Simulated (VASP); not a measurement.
# AlGa (R-3m) in VASP: notebook

AlGa is run at these levels: PBE; tasks: single point.

All numbers are computed with VASP 6.6.1; they aren't measurements. Logs are shortened: lines on timing, memory, paths and dates and some standing lists are left out, and cuts for length are marked.

### 1 The cell of the first run

Symmetry: R-3m, No. 166, trigonal system. Conventional cell: a = 3.108 Å, b = 3.108 Å, c = 12.636 Å, α = 90.00°, β = 90.00°, γ = 120.00°. Within 3.6 Å of Al (site symmetry -3m) lie 6 Ga at 2.77 Å and 6 Al at 3.11 Å. Within 3.6 Å of Ga (site symmetry -3m) lie 6 Al at 2.77 Å and 6 Ga at 3.11 Å.

The cell was generated, and may not be a known phase.

### 2 Single point, PBE

The input, INCAR:

```
SYSTEM = AlGa
PREC = Accurate
ENCUT = 520
EDIFF = 1E-7
ISMEAR = 0
SIGMA = 0.1
LREAL = .False.
LASPH = .True.
NELM = 100
ALGO = Normal
ISIF = 2
LWAVE = .False.
LCHARG = .True.
GGA = PE
LELF = .True.
LVHAR = .True.
NBANDS = 15
```

The input, KPOINTS:

```
regular mesh
0
Gamma
  6 6 6
  0 0 0
```

The input, POSCAR:

```
AlGa
1.0
    1.5541974700      0.8973163300      4.2118379700
   -1.5541974700      0.8973163300      4.2118379700
    0.0000000000     -1.7946326500      4.2118379700
Al Ga
1 1
Direct
    0.0000000000      0.0000000000      0.0000000000
    0.5000000000      0.5000000000      0.5000000000
```

Potentials or basis: VASP PAW PBE potentials, release 64 (Al, Ga_d).

Command:

```sh
> cat potpaw_PBE.64/Al/POTCAR potpaw_PBE.64/Ga_d/POTCAR > POTCAR
> mpirun -np 1 vasp_std > vasp.out
```

OUTCAR:

```text
SYSTEM = AlGa
   PREC = Accurate
   ENCUT = 520
   EDIFF = 1E-7
   ISMEAR = 0
   LREAL = .False.
   LASPH = .True.
   NELM = 100
   ISIF = 2
   GGA = PE

 ion  position               nearest neighbor table
   1  0.000  0.000  0.000-   2 2.77   2 2.77   2 2.77   2 2.77   2 2.77   2 2.77
   2  0.500  0.500  0.500-   1 2.77   1 2.77   1 2.77   1 2.77   1 2.77   1 2.77

  LATTYP: Found a trigonal (rhomboedric) cell.
 ALAT       =     4.5782404325
 COS(alpha) =     0.7695136569

  Lattice vectors:

 A1 = (   1.5541974700,   0.8973163300,   4.2118379700)
 A2 = (  -1.5541974700,   0.8973163300,   4.2118379700)
 A3 = (   0.0000000000,  -1.7946326500,   4.2118379700)

Analysis of symmetry for initial positions (statically):
=====================================================================
 Subroutine PRICEL returns:
 Original cell was already a primitive cell.

 Routine SETGRP: Setting up the symmetry group for a
 trigonal (rhombohedral) supercell.

 Subroutine GETGRP returns: Found 12 space group operations
 (whereof 12 operations were pure point group operations)
 out of a pool of 12 trial point group operations.

The static configuration has the point symmetry D_3d.

Analysis of symmetry for dynamics (positions and initial velocities):
=====================================================================
 Subroutine PRICEL returns:
 Original cell was already a primitive cell.

 Routine SETGRP: Setting up the symmetry group for a
 trigonal (rhombohedral) supercell.

 Subroutine GETGRP returns: Found 12 space group operations
 (whereof 12 operations were pure point group operations)
 out of a pool of 12 trial point group operations.

The dynamic configuration has the point symmetry D_3d.

 Subroutine INISYM returns: Found 12 space group operations
 (whereof 12 operations are pure point group operations),
 and found     1 'primitive' translations

----------------------------------------------------------------------------------------

                                     Primitive cell

  volume of cell :      35.2431

  direct lattice vectors                    reciprocal lattice vectors
     1.554197470  0.897316330  4.211837970     0.321709441  0.185739033  0.079142012
    -1.554197470  0.897316330  4.211837970    -0.321709441  0.185739033  0.079142012
     0.000000000 -1.794632650  4.211837970     0.000000000 -0.371478066  0.079142013

  length of vectors
     4.578240432  4.578240432  4.578240430     0.379814970  0.379814970  0.379814970

  position of ions in fractional coordinates (direct lattice)
     0.000000000  0.000000000  0.000000000
     0.500000000  0.500000000  0.500000000

  ion indices of the primitive-cell ions
   primitive index   ion index
                 1           1
                 2           2

----------------------------------------------------------------------------------------

 KPOINTS: regular mesh

Automatic generation of k-mesh.
 Grid dimensions read from file:
 generate k-points for:    6    6    6

 Generating k-lattice:

  Cartesian coordinates                     Fractional coordinates (reciprocal lattice)
     0.053618240  0.030956505  0.013190335     0.166666667  0.000000000  0.000000000
    -0.053618240  0.030956505  0.013190335     0.000000000  0.166666667  0.000000000
     0.000000000 -0.061913011  0.013190335     0.000000000  0.000000000  0.166666667

  Length of vectors
     0.063302495  0.063302495  0.063302495

  Shift w.r.t. Gamma in fractional coordinates (k-lattice)
     0.000000000  0.000000000  0.000000000

 Subroutine IBZKPT returns following result:
 ===========================================

 Found     32 irreducible k-points:

 Following reciprocal coordinates:
            Coordinates               Weight
  0.000000  0.000000  0.000000      1.000000
  0.166667  0.000000  0.000000      6.000000
  0.333333 -0.000000  0.000000      6.000000
  0.500000  0.000000  0.000000      3.000000
  0.166667  0.166667  0.000000      6.000000
  0.333333  0.166667  0.000000     12.000000
[... 16 lines left out ...]
  0.500000  0.500000  0.166667      6.000000
 -0.333333  0.500000  0.166667     12.000000
 [... further k-points ...]
   k-points           NKPTS =     32   k-points in BZ     NKDIM =     32   number of bands    NBANDS=     15
   number of dos      NEDOS =    301   number of ions     NIONS =      2
   total plane-waves  NPLWV =  46656
   dimension x,y,z NGX =    36 NGY =   36 NGZ =   36
   dimension x,y,z NGXF=    72 NGYF=   72 NGZF=   72
   ions per type =               1   1
   NGX,Y,Z   is equivalent  to a cutoff of  13.07, 13.07, 13.07 a.u.
   NGXF,Y,Z  is equivalent  to a cutoff of  26.14, 26.14, 26.14 a.u.
 SYSTEM =  AlGa
   PREC   = accura    normal or accurate (medium, high low for compatibility)
   ISTART =      0    job   : 0-new  1-cont  2-samecut
   ICHARG =      2    charge: 1-file 2-atom 10-const
   ISPIN  =      1    spin polarized calculation?
   LNONCOLLINEAR =      F non collinear calculations
   LSORBIT =      F    spin-orbit coupling
   LASPH  =      T    aspherical Exc in radial PAW
   ENCUT  =  520.0 eV  38.22 Ry    6.18 a.u.   8.51  8.51  8.51*2*pi/ulx,y,z
   NELM   =    100;   NELMIN=  2; NELMDL= -5     # of ELM steps
   EDIFF  = 0.1E-06   stopping-criterion for ELM
   LREAL  =      F    real-space projection
   EDIFFG = 0.1E-05   stopping-criterion for IOM
   NSW    =      0    number of steps for IOM
   IBRION =     -1    ionic relax: 0-MD 1-quasi-New 2-CG
   NFREE  =      0    steps in history (QN), initial steepest desc. (CG)
   ISIF   =      2    stress and relaxation
   ISYM   =      2    0-nonsym 1-usesym 2-fastsym
   POTIM  = 0.5000    time-step for ionic-motion
   TEBEG  =    0.0;   TEEND  =   0.0 temperature during run
   PSTRESS=    0.0 pullay stress
   NELECT =      16.0000    total number of electrons
   NUPDOWN=      -1.0000    fix difference up-down
   EMIN   =  10.00;   EMAX   =-10.00  energy-range for DOS
   EFERMI =   0.00;   METHOD = LEGACY
   ISMEAR =     0;   SIGMA  =   0.10  broadening in eV -4-tet -1-fermi 0-gaus
   EFERMI_NEDOS =   21; number of points for ismear=-14 and -15
   IALGO  =     38    algorithm
   IMIX   =      4    mixing-type and parameters
     AMIX     =   0.40;   BMIX     =  1.00
     AMIX_MAG =   1.60;   BMIX_MAG =  1.00
  volume/ion in A,a.u.               =      17.62       118.92
  Fermi-wavevector in a.u.,A,eV,Ry     =   1.258220  2.377691 21.539624  1.583118
  Thomas-Fermi vector in A             =   2.391840
   LORBIT       =      0    0 simple, 1 ext, 2 COOP (PROOUT), +10 PAW based schemes
   GGA     = PE    functional components
   LHFCALC =     F    Hartree Fock is set to
   AEXX    =    0.0000 exact exchange contribution
   IVDW    =     0    specifies the selected vdW correction
   LEPSILON=     F    determine dielectric tensor
   LRPA    =     F    only Hartree local field effects (RPA)
 non-spin polarized calculation
 Gauss-broadening in eV      SIGMA  =   0.10
  energy-cutoff  :      520.00
  volume of cell :       35.24
 maximum number of plane-waves:       963
 NGX is ok and might be reduce to    36

 number of electron      15.9999999 magnetization

 Free energy of the ion-electron system (eV)
  ---------------------------------------------------
  ext. energy  EPLUGINS =         0.00000000
  ---------------------------------------------------
  free energy    TOTEN  =        -6.48249655 eV

  energy without entropy =       -6.47955046  energy(sigma->0) =       -6.48102350

 E-fermi :   6.8887     XC(G=0): -10.6428

 val. band max:        6.7900963207   @ k =  -0.3333  -0.3333   0.1667
 cond. band min:       6.8910984211   @ k =   0.5000   0.0000   0.0000
 fundamental gap:      0.1010021005
 Fermi energy:         6.8887143911

 k-point     1 :       0.0000    0.0000    0.0000
  band No.  band energies     occupation
      1      -8.1346      2.00000
      2      -8.1306      2.00000
      3      -8.1306      2.00000
      4      -8.0199      2.00000
      5      -8.0199      2.00000
      6      -4.4207      2.00000
      7       3.6005      2.00000
      8       4.6868      2.00000
      9      14.6575      0.00000
     10      14.6575      0.00000
     11      17.2004      0.00000
     12      17.2004      0.00000
     13      18.1776      0.00000
     14      18.1776      0.00000
     15      18.9800      0.00000

 k-point     2 :       0.1667    0.0000    0.0000
  band No.  band energies     occupation
      1      -8.1495      2.00000
      2      -8.1018      2.00000
      3      -8.0925      2.00000
      4      -8.0500      2.00000
      5      -8.0259      2.00000
      6      -3.8170      2.00000
      7       3.6582      2.00000
      8       5.7786      2.00000
      9      10.3861      0.00000
     10      13.3126      0.00000
     11      13.9487      0.00000
     12      15.3189      0.00000
     13      15.7837      0.00000
     14      17.1274      0.00000
     15      19.7913      0.00000

 k-point     3 :       0.3333   -0.0000    0.0000
  band No.  band energies     occupation
      1      -8.1893      2.00000
      2      -8.1079      2.00000
      3      -8.0431      2.00000
      4      -8.0406      2.00000
      5      -8.0099      2.00000
      6      -2.0044      2.00000
      7       4.3548      2.00000
      8       5.4468      2.00000
      9       8.2955      0.00000
     10       9.9363      0.00000
     11      12.0920      0.00000
     12      13.2345      0.00000
     13      14.4017      0.00000
     14      15.1127      0.00000
     15      17.7867      0.00000
[... 343 lines left out ...]
 k-point    23 :       0.5000    0.5000    0.1667
  band No.  band energies     occupation
      1      -8.1919      2.00000
      2      -8.1199      2.00000
      3      -8.0401      2.00000
      4      -8.0266      2.00000
      5      -8.0093      2.00000
      6      -0.8854      2.00000
      7       1.1602      2.00000
      8       5.4984      2.00000
      9       9.1178      0.00000
     10      10.5641      0.00000
     11      12.7591      0.00000
     12      14.2009      0.00000
     13      17.6093      0.00000
     14      18.1116      0.00000
     15      18.5358      0.00000

 k-point    24 :      -0.3333    0.5000    0.1667
  band No.  band energies     occupation
      1      -8.1699      2.00000
      2      -8.1264      2.00000
      3      -8.0619      2.00000
      4      -8.0306      2.00000
      5      -7.9904      2.00000
      6       1.0843      2.00000
      7       2.3471      2.00000
      8       3.6483      2.00000
      9       6.5895      1.99998
     10       8.3849      0.00000
     11      12.9904      0.00000
     12      15.0520      0.00000
     13      16.2495      0.00000
     14      16.6411      0.00000
     15      17.9544      0.00000

 [... further k-points ...]
[... 5 lines left out ...]
  --------------------------------------------------------------------------------------
  -------------------------------------------------------------------------------------
  Total       -0.2833932     -0.2833932      1.8084645      0.0000000      0.0000000      0.0000000
  in kB      -12.8832456    -12.8832455     82.2140202      0.0000000      0.0000001      0.0000000
  external PRESSURE =      18.8158430 kB  Pullay stress =       0.0000000 kB

 VOLUME and BASIS-vectors are now :
 -----------------------------------------------------------------------------
  energy-cutoff  :      520.00
  volume of cell :       35.24
      direct lattice vectors                 reciprocal lattice vectors
     1.554197470  0.897316330  4.211837970     0.321709441  0.185739033  0.079142012
    -1.554197470  0.897316330  4.211837970    -0.321709441  0.185739033  0.079142012
     0.000000000 -1.794632650  4.211837970     0.000000000 -0.371478066  0.079142013

 POSITION                                       TOTAL-FORCE (eV/Angst)
 -----------------------------------------------------------------------------------
      0.00000      0.00000      0.00000        -0.000000      0.000000     -0.000000
      0.00000      0.00000      6.31776         0.000000     -0.000000      0.000000
 -----------------------------------------------------------------------------------
    total drift:                                0.000000     -0.000000      0.000000

  FREE ENERGIE OF THE ION-ELECTRON SYSTEM (eV)
  ---------------------------------------------------
  free  energy   TOTEN  =        -6.4824965452 eV

  energy  without entropy=       -6.4795504618  energy(sigma->0) =       -6.48102350
```

It took 20 s on 1 thread of Intel Xeon Platinum 8259CL at 2.50GHz (Skylake/Cascade Lake), shared host; peak memory 0.2 GiB.

Results:

| Property | Result |
| --- | --- |
| Free energy | -6.4825 eV |
| Pressure | 1.9 GPa |
| Band gap on the k mesh | zero (bands 8 and 9 overlap by 8.83 eV) |

Stress tensor (GPa, compression positive):
```
-1.29  0.00  0.00
 0.00 -1.29  0.00
 0.00  0.00  8.22
```

Levels at points of the mesh, in eV from the Fermi level:
| k point | band 6 | band 7 | band 8 | band 9 | band 10 | band 11 |
| --- | --- | --- | --- | --- | --- | --- |
| (0.00, 0.00, 0.00) | -11.31 | -3.29 | -2.20 | 7.77 | 7.77 | 10.31 |
| (0.50, 0.00, 0.00) | -6.19 | -5.57 | -0.45 | 0.00 | 4.84 | 5.10 |
| (0.50, 0.50, 0.00) | -5.63 | -4.73 | -2.84 | -1.63 | 3.08 | 5.46 |
| (0.50, 0.50, 0.50) | -9.54 | -8.76 | 6.75 | 7.60 | 7.60 | 7.90 |

Caveat: the k points lie up to 0.40 Å⁻¹ apart, too coarse for converged energies and pressures of a metal.

(Part 1 of 2 ends here.)

The gap in the log of VASP goes by the Fermi energy; the results here count the filled bands.